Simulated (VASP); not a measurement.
A run of VASP 6.6.1 is set up as follows.

INCAR

```
SYSTEM = Co14NiW5
  PREC = Accurate
  ENCUT = 520
  EDIFF = 1E-7
  ISMEAR = -1
  SIGMA = 0.05
  LREAL = Auto
  LASPH = .True.
  NELM = 60
  ALGO = Normal
  ISIF = 2
  LWAVE = .False.
  LCHARG = .False.
  GGA = PE
  ISYM = 0
  NBANDS = 119
```

Contents of KPOINTS:

```
Automatic mesh
0
Gamma
  1 1 1
  0.25 0.25 0.25
```

File POSCAR:

```
Co14NiW5
1.0
    6.4067140000     -0.0639040000     -0.2633820000
   -0.0639040000      6.1558140000      0.0545630000
   -0.2633820000      0.0545630000      6.6380590000
Co W Ni
14 5 1
Direct
    0.7585324149      0.9163614676      0.5219380174
    0.4588086446      0.2230758084      0.6693826091
    0.2447234945      0.5156100832      0.7910862995
    0.3055196481      0.3319577330      0.2946844501
    0.4621243076      0.6094940278      0.5193945100
    0.5397691542      0.0489781786      0.1481562732
    0.3144141790      0.7028949674      0.1553368202
    0.8063008507      0.1390328574      0.8597481705
    0.9906414504      0.4764400343      0.0656803636
    0.5543476161      0.4102345356      1.0247701259
    0.3093354764      0.9486056750      0.4561823908
    0.7154700881      0.6984094930      0.2064304679
    0.8114265159      0.5263878718      0.7172180659
    0.2241540456      0.1729357750      0.9459134434
    0.0654552678      0.6241676137      0.4403921812
    0.0343401307      0.8370556597      0.8216286273
    0.5486632481      0.8327303059      0.8387350519
    0.9701711235      1.0002694738      0.2016565245
    0.7037405268      0.3184536291      0.4026084737
    0.0508599852      0.2069359353      0.5674546670
```

Potentials or basis: VASP PAW PBE potentials, release 64 (Co, W_sv, Ni).

Run with:

```bash
$ cat potpaw_PBE.64/Co/POTCAR potpaw_PBE.64/W_sv/POTCAR potpaw_PBE.64/Ni/POTCAR > POTCAR
$ mpirun -np 1 vasp_std > vasp.out
```

Question: Predict the pressure.

Answer: -17.7 GPa.

Question: Estimate the largest force.

Answer: 1.388 eV/Å.

Forces in eV/Å, atoms in the order of the input:
```
Co  -0.641 -0.361 -0.127
Co   0.370  0.250 -0.143
Co  -0.282 -0.036  0.359
Co  -0.338 -0.858  0.206
Co   1.350  0.205 -0.253
Co   0.499 -0.723  0.739
Co   0.141 -0.001 -0.555
Co   0.112  0.930 -0.189
Co  -0.346 -0.300  0.445
Co   0.400  0.122 -0.465
Co  -0.014  0.319 -0.146
Co  -0.436  0.127  0.287
Co  -0.588 -0.062  0.190
Co  -0.148 -0.115  0.394
W   -0.212 -0.399 -0.440
W    0.623  0.157  0.193
W   -0.758 -0.557 -0.198
W    0.489  1.233  0.114
W   -0.627  0.269 -0.782
Ni   0.405 -0.199  0.372
```

Caveat: the k points lie up to 1.02 Å⁻¹ apart, too coarse for converged energies, forces and pressures; the atoms stand as in a frame of molecular dynamics; spin-orbit coupling is left out, which moves the levels of the heavy elements; the run has no spin polarisation. Spin polarisation is off, so any magnetic state and its effect on volume and gap are missing.

The PBE single point behind this (20 atoms in its input) took 2.9 min on one MPI rank of Intel Xeon Platinum 8488C (Sapphire Rapids). The host was shared, so the time is rough.
